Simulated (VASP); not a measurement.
Cr, 1 atom in the cell. It takes space group Im-3m (No. 229, cubic). Conventional cell: a = 2.730 Å, b = 2.730 Å, c = 2.730 Å, α = 90.00°, β = 90.00°, γ = 90.00°. Within 3.1 Å of Cr (site symmetry m-3m) lie 14 Cr at 2.36 to 2.73 Å. 

| Item | Value |
| --- | --- |
| Program | VASP 6.6.1 |
| Task | single point |
| Functional | PBE |
| Potentials or basis | VASP PAW PBE potentials, release 64 (Cr_pv) |
| Cutoff | 500 eV |
| k mesh | 25 × 25 × 25 |
| Occupations | fermi-dirac, width 0.1 eV |
| Spin | no spin polarisation |
| Dipole correction | no |
| Further INCAR settings | ALGO = Normal; EDIFF = 1e-06; NBANDS = 12 |

Potentials or basis: VASP PAW PBE potentials, release 64 (Cr_pv).

Launch:

```bash
$ cat potpaw_PBE.64/Cr_pv/POTCAR > POTCAR
$ mpirun -np 1 vasp_std > vasp.out
```

Hardware: 1 thread of Intel Xeon 8481C, with other jobs on the host.

Estimate the wall time of this run.

Run time: 42 s on 1 thread of Intel Xeon 8481C, on a shared host, peak memory 0.16 GiB. Counts: scf iterations 11, k points 455.
